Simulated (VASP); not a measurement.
# AlGaN2 (Pmm2) in VASP: a series of runs, part 2 of 2

VASP 6.6.1. The steps go on from the part before.

**4. Single point, r2SCAN**

File POSCAR:

```
AlGaN2
1.0
    3.0129853682      0.0000000000      0.0000000000
    0.0000000000      3.1262686225      0.0000000000
    0.0000000000      0.0000000000      4.5223077171
Al Ga N
1 1 2
Direct
    0.5000000000      0.5000000000      0.5023640375
    0.0000000000      0.0000000000      0.0029460647
    0.5000000000      0.0000000000      0.7369978755
    0.0000000000      0.5000000000      0.2576920223
```

File INCAR.step1:

```
PREC = Accurate
ENCUT = 520
ISMEAR = 0
SIGMA = 0.02
LREAL = False
LASPH = True
NELM = 100
NBANDS = 21
GGA = PE
ALGO = Normal
EDIFF = 1E-4
LWAVE = True
LCHARG = False
```

File INCAR.step2:

```
PREC = Accurate
ENCUT = 520
EDIFF = 1E-6
ISMEAR = 0
SIGMA = 0.02
LREAL = False
LASPH = True
NELM = 100
ALGO = Normal
ISIF = 2
LWAVE = False
LCHARG = False
METAGGA = R2SCAN
LMIXTAU = True
NBANDS = 21
ISTART = 1
```

File KPOINTS:

```
regular mesh
0
Gamma
  8 8 6
```

The run is started by

```sh
$ cat potpaw_PBE.64/Al/POTCAR potpaw_PBE.64/Ga_d/POTCAR potpaw_PBE.64/N/POTCAR > POTCAR
$ cp INCAR.step1 INCAR
$ mpirun -np 1 vasp_std > vasp.out
$ cp INCAR.step2 INCAR
$ mpirun -np 1 vasp_std > vasp.out
```

It took 5.2 min on 1 thread of Intel Xeon 8259CL, shared host; peak memory 0.23 GiB.

Results (log left out):

```
Free energy            : -40.9959 eV
Pressure               : 5.1 GPa
Largest force          : 0.104 eV/Å
Band gap on the k mesh : 3.27 eV
```

Forces in eV/Å, atoms in the order of the input:
```
Al   0.000  0.000  0.001
Ga   0.000  0.000  0.014
N    0.000  0.000 -0.104
N    0.000  0.000  0.089
```

Stress tensor (GPa, compression positive):
```
14.54  0.00  0.00
 0.00  0.30  0.00
 0.00  0.00  0.48
```

Levels at points of the mesh, in eV from the valence-band top:
| k point | band 9 | band 10 | band 11 | band 12 | band 13 | band 14 | band 15 | band 16 | band 17 | band 18 |
| --- | --- | --- | --- | --- | --- | --- | --- | --- | --- | --- |
| (0.00, 0.00, 0.00) | -2.71 | -2.16 | -0.60 | -0.33 | 0.00 | 3.27 | 4.00 | 8.84 | 11.54 | 12.27 |
| (0.50, 0.00, 0.00) | -4.90 | -3.37 | -3.34 | -1.25 | -0.89 | 7.69 | 7.72 | 8.71 | 9.11 | 10.41 |
| (0.00, 0.50, 0.00) | -4.95 | -3.53 | -3.46 | -0.95 | -0.52 | 7.79 | 7.84 | 9.29 | 9.70 | 10.67 |
| (0.50, 0.50, 0.00) | -5.20 | -2.75 | -2.74 | -2.73 | -2.71 | 3.52 | 3.54 | 6.64 | 9.27 | 13.68 |
| (0.00, 0.00, 0.50) | -3.03 | -1.96 | -1.51 | -1.32 | -0.83 | 5.60 | 5.74 | 8.71 | 10.42 | 11.64 |
| (0.50, 0.00, 0.50) | -6.57 | -1.33 | -1.23 | -1.10 | -0.78 | 5.57 | 7.06 | 9.90 | 10.13 | 10.83 |
| (0.00, 0.50, 0.50) | -6.71 | -1.32 | -1.08 | -0.94 | -0.43 | 5.80 | 7.24 | 9.95 | 10.19 | 10.87 |
| (0.50, 0.50, 0.50) | -4.65 | -4.34 | -3.63 | -3.54 | -3.54 | 6.27 | 6.37 | 9.53 | 11.11 | 11.16 |

Caveat: the stress differs along the axes, from 0 to 15 GPa; the PAW data sets were made with another functional, which shifts forces and pressure a little. A k mesh can miss the band edges.

**5. Single point, r2SCAN (uniaxial strain along a: -2.0 %, then relaxed in part)**

File POSCAR:

```
AlGaN2
1.0
    3.0757558967      0.0000000000      0.0000000000
    0.0000000000      3.1320660850      0.0000000000
    0.0000000000      0.0000000000      4.4739596941
Al Ga N
1 1 2
Direct
    0.5000000000      0.5000000000      0.5011580871
    0.0000000000      0.0000000000      0.0014352643
    0.5000000000      0.0000000000      0.7380903531
    0.0000000000      0.5000000000      0.2593162955
```

File INCAR.step1:

```
SYSTEM = AlGaN2
PREC     = Accurate       ! precision mode
ENCUT    = 520            ! plane-wave cutoff, eV
ISMEAR   = 0              ! smearing method
SIGMA    = 0.02           ! smearing width, eV
LREAL    = .False.        ! projectors in reciprocal space
LASPH    = .True.         ! aspherical terms in the spheres
NELM     = 80             ! most SCF steps
NBANDS   = 21             ! bands
GGA      = PE             ! functional
ALGO     = Normal         ! electronic algorithm
EDIFF    = 1E-4           ! SCF threshold, eV
LWAVE    = .True.         ! write WAVECAR
LCHARG   = .False.        ! write CHGCAR
```

File INCAR.step2:

```
SYSTEM = AlGaN2
PREC     = Accurate       ! precision mode
ENCUT    = 520            ! plane-wave cutoff, eV
EDIFF    = 1E-7           ! SCF threshold, eV
ISMEAR   = 0              ! smearing method
SIGMA    = 0.02           ! smearing width, eV
LREAL    = .False.        ! projectors in reciprocal space
LASPH    = .True.         ! aspherical terms in the spheres
NELM     = 80             ! most SCF steps
ALGO     = Normal         ! electronic algorithm
ISIF     = 2              ! what is computed and relaxed
LWAVE    = .False.        ! write WAVECAR
LCHARG   = .True.         ! write CHGCAR
METAGGA  = R2SCAN         ! meta-GGA
LMIXTAU  = .True.       
LELF     = .True.         ! ELF
LVHAR    = .True.       
NBANDS   = 21             ! bands
ISTART   = 1
```

File KPOINTS:

```
regular mesh
0
Gamma
  8 8 6
  0 0 0
```

Potentials or basis: VASP PAW PBE potentials, release 64 (Al, Ga_d, N).

The run is started by

```sh
$ cat potpaw_PBE.64/Al/POTCAR potpaw_PBE.64/Ga_d/POTCAR potpaw_PBE.64/N/POTCAR > POTCAR
$ cp INCAR.step1 INCAR
$ mpirun -np 1 vasp_std > vasp.out
$ cp INCAR.step2 INCAR
$ mpirun -np 1 vasp_std > vasp.out
```

OUTCAR:

```text
SYSTEM = AlGaN2
   PREC = Accurate
   ENCUT = 520
   EDIFF = 1E-7
   ISMEAR = 0
   LREAL = .False.
   LASPH = .True.
   NELM = 80
   ISIF = 2
   METAGGA = R2SCAN
   ISTART = 1

 ion  position               nearest neighbor table
   1  0.500  0.500  0.501-   4 1.88   4 1.88   3 1.89   3 1.89   2 3.13   2 3.13   2 3.13   2 3.13
                             2 3.13   2 3.13   2 3.13   2 3.13
   2  0.000  0.000  0.001-   3 1.94   3 1.94   4 1.95   4 1.95   1 3.13   1 3.13   1 3.13   1 3.13
[... 782 lines left out ...]
  Direction    XX          YY          ZZ          XY          YZ          ZX
  --------------------------------------------------------------------------------------
  -------------------------------------------------------------------------------------
  Total        1.9243429      0.0812313      0.1017946      0.0000000      0.0000000      0.0000000
  in kB       71.5349357      3.0196691      3.7840797      0.0000000      0.0000000      0.0000000
  external PRESSURE =      26.1128948 kB  Pullay stress =       0.0000000 kB

 VOLUME and BASIS-vectors are now :
 -----------------------------------------------------------------------------
  energy-cutoff  :      520.00
  volume of cell :       43.10
      direct lattice vectors                 reciprocal lattice vectors
     3.075755897  0.000000000  0.000000000     0.325123330  0.000000000  0.000000000
     0.000000000  3.132066085  0.000000000     0.000000000  0.319278065  0.000000000
     0.000000000  0.000000000  4.473959694     0.000000000  0.000000000  0.223515648

 POSITION                                       TOTAL-FORCE (eV/Angst)
 -----------------------------------------------------------------------------------
      1.53788      1.56603      2.24216         0.000000      0.000000      0.003499
      0.00000      0.00000      0.00642         0.000000      0.000000     -0.003641
      1.53788      0.00000      3.30219         0.000000      0.000000     -0.092681
      0.00000      1.56603      1.16017         0.000000      0.000000      0.092823
 -----------------------------------------------------------------------------------
    total drift:                                0.000000      0.000000     -0.009115

  FREE ENERGIE OF THE ION-ELECTRON SYSTEM (eV)
  ---------------------------------------------------
  free  energy   TOTEN  =       -41.0550922331 eV

  energy  without entropy=      -41.0550922331  energy(sigma->0) =      -41.05509223
```

OUTCAR.step1:

```text
SYSTEM = AlGaN2
   PREC = Accurate
   ENCUT = 520
   ISMEAR = 0
   LREAL = .False.
   LASPH = .True.
[... 809 lines left out ...]
      0.00000      0.00000      0.00642         0.000000      0.000000      0.012435
      1.53788      0.00000      3.30219         0.000000      0.000000     -0.124577
      0.00000      1.56603      1.16017         0.000000      0.000000      0.098669
 -----------------------------------------------------------------------------------
    total drift:                                0.000000      0.000000     -0.000022

  FREE ENERGIE OF THE ION-ELECTRON SYSTEM (eV)
  ---------------------------------------------------
  free  energy   TOTEN  =       -26.9379501977 eV

  energy  without entropy=      -26.9379501977  energy(sigma->0) =      -26.93795020
```

OSZICAR.step1:

```text
N       E                     dE             d eps       ncg     rms          rms(c)
DAV:   1     0.174807967219E+03    0.17481E+03   -0.12940E+04  4705   0.185E+03
DAV:   2    -0.106366187816E+02   -0.18544E+03   -0.17295E+03  4603   0.413E+02
DAV:   3    -0.309339976099E+02   -0.20297E+02   -0.20067E+02  4978   0.108E+02
DAV:   4    -0.314898560643E+02   -0.55586E+00   -0.55500E+00  5036   0.193E+01
DAV:   5    -0.315003937866E+02   -0.10538E-01   -0.10537E-01  4950   0.250E+00    0.117E+01
DAV:   6    -0.268907046044E+02    0.46097E+01   -0.14002E+01  6523   0.512E+01    0.379E+00
DAV:   7    -0.269553018006E+02   -0.64597E-01   -0.11895E+00  4350   0.890E+00    0.280E+00
DAV:   8    -0.269561574457E+02   -0.85565E-03   -0.18054E-01  5881   0.506E+00    0.114E+00
DAV:   9    -0.269378310334E+02    0.18326E-01   -0.49280E-02  6116   0.347E+00    0.390E-01
DAV:  10    -0.269377619118E+02    0.69122E-04   -0.65734E-03  4812   0.587E-01    0.867E-02
DAV:  11    -0.269379374647E+02   -0.17555E-03   -0.36122E-04  5062   0.216E-01    0.278E-02
DAV:  12    -0.269379501977E+02   -0.12733E-04   -0.36568E-05  2465   0.929E-02
   1 F= -.26937950E+02 E0= -.26937950E+02  d E =-.338041E-18
```

It took 6.2 min on 1 thread of Intel Xeon 8259CL, shared host; peak memory 0.23 GiB.

Results:

* Free energy: -41.0551 eV
* Pressure: 2.6 GPa
* Largest force: 0.093 eV/Å
* Band gap on the k mesh: 3.34 eV

Forces on the atoms (eV/Å):
```
Al   0.000  0.000  0.003
Ga   0.000  0.000 -0.004
N    0.000  0.000 -0.093
N    0.000  0.000  0.093
```

Stress tensor (GPa, compression positive):
```
7.15 0.00 0.00
0.00 0.30 0.00
0.00 0.00 0.38
```

Caveat: the cell differs from its parent crystal (uniaxial strain along a: -2.0 %, then relaxed in part); the stress differs along the axes, from 0 to 7 GPa; the PAW data sets were made with another functional, which shifts forces and pressure a little.

**6. Single point, r2SCAN (uniaxial strain along a: -2.0 %)**

File POSCAR:

```
AlGaN2
1.0
    3.0757558967      0.0000000000      0.0000000000
    0.0000000000      3.1542190573      0.0000000000
    0.0000000000      0.0000000000      4.4444685234
Al Ga N
1 1 2
Direct
    0.5000000000      0.5000000000      0.5000000000
    0.0000000000      0.0000000000      0.0000000000
    0.5000000000      0.0000000000      0.7390831718
    0.0000000000      0.5000000000      0.2609168282
```

File INCAR.step1:

```
SYSTEM = AlGaN2
PREC = Accurate ; ENCUT = 520
ISMEAR = 0 ; SIGMA = 0.02
LREAL = .FALSE. ; LASPH = .TRUE.
NELM = 60 ; NBANDS = 21
GGA = PE ; ALGO = Normal
EDIFF = 1E-4 ; LWAVE = .TRUE.
LCHARG = .FALSE.
```

File INCAR.step2:

```
SYSTEM = AlGaN2
PREC = Accurate ; ENCUT = 520
EDIFF = 1E-6 ; ISMEAR = 0
SIGMA = 0.02 ; LREAL = .FALSE.
LASPH = .TRUE. ; NELM = 60
ALGO = Normal ; ISIF = 2
LWAVE = .FALSE. ; LCHARG = .FALSE.
METAGGA = R2SCAN ; LMIXTAU = .TRUE.
NBANDS = 21 ; ISTART = 1
```

File KPOINTS:

```
Automatic mesh
0
G
  8 8 6
  0 0 0
```

Potentials or basis: VASP PAW PBE potentials, release 64 (Al, Ga_d, N).

The run is started by

```sh
$ cat potpaw_PBE.64/Al/POTCAR potpaw_PBE.64/Ga_d/POTCAR potpaw_PBE.64/N/POTCAR > POTCAR
$ cp INCAR.step1 INCAR
$ mpirun -np 1 vasp_std > vasp.out
$ cp INCAR.step2 INCAR
$ mpirun -np 1 vasp_std > vasp.out
```

Run time: 5.7 min. Hardware: 1 thread of Intel Xeon 8259CL, shared host; peak memory 0.23 GiB.

The run converged. Its results:

- Free energy: -41.0488 eV
- Pressure: 2.6 GPa
- Largest force: 0.309 eV/Å
- Band gap on the k mesh: 3.36 eV

Forces in eV/Å, atoms in the order of the input:
```
Al   0.000  0.000  0.217
Ga   0.000  0.000  0.256
N    0.000  0.000 -0.309
N    0.000  0.000 -0.164
```

Stress tensor (GPa, compression positive):
```
 9.12  0.00  0.00
 0.00 -2.58  0.00
 0.00  0.00  1.41
```

Levels at points of the mesh, in eV from the valence-band top:
```csv
k point,band 11,band 12,band 13,band 14,band 15,band 16
"(0.00, 0.00, 0.00)",-0.35,-0.13,0.00,3.36,4.04,8.53
"(0.50, 0.00, 0.00)",-3.03,-1.15,-0.78,7.73,7.79,8.67
"(0.00, 0.50, 0.00)",-3.11,-1.03,-0.61,7.83,7.88,8.96
"(0.50, 0.50, 0.00)",-2.47,-2.46,-2.45,3.71,3.77,6.91
"(0.00, 0.00, 0.50)",-1.57,-1.16,-0.91,5.76,5.91,8.74
"(0.50, 0.00, 0.50)",-1.08,-0.80,-0.66,5.71,7.21,9.99
"(0.00, 0.50, 0.50)",-1.01,-0.73,-0.50,5.91,7.38,10.00
"(0.50, 0.50, 0.50)",-3.45,-3.37,-3.35,6.62,6.68,9.62
```

Caveat: the cell differs from its parent crystal (uniaxial strain along a: -2.0 %); the stress differs along the axes, from -3 to 9 GPa; the PAW data sets were made with another functional, which shifts forces and pressure a little. A k mesh can miss the band edges.

**7. Overview**

| cell | gap on the mesh (eV) | pressure (GPa) | largest force (eV/Å) |
| --- | --- | --- | --- |
| a = 3.013, b = 3.126, c = 4.522 Å, 4 atoms, atomic positions A | 3.27 | 5.1 | 0.10 |
| a = 3.013, b = 3.170, c = 4.467 Å, 4 atoms, atomic positions B | 3.26 | 5.2 | 0.43 |
| a = 3.076, b = 3.132, c = 4.474 Å, 4 atoms, atomic positions B | 3.34 | 2.6 | 0.09 |
| a = 3.076, b = 3.154, c = 4.444 Å, 4 atoms, atomic positions C | 3.36 | 2.6 | 0.31 |

Alike in all rows: task single point; level r2SCAN; potentials or basis VASP PAW PBE potentials, release 64 (Al, Ga_d, N); no spin polarisation; k mesh 8 × 8 × 6; cutoff (eV) 520; smearing gaussian 0.02 eV.

Caveats: the PAW data sets were made with another functional, which shifts forces and pressure a little; the stress differs along the axes, from 0 to 15 GPa (at least some runs); the stress differs along the axes, from -5 to 18 GPa (at least some runs); the stress differs along the axes, from 0 to 7 GPa (at least some runs); the stress differs along the axes, from -3 to 9 GPa (at least some runs).

Absolute energies hang on the potentials; compare differences alone.
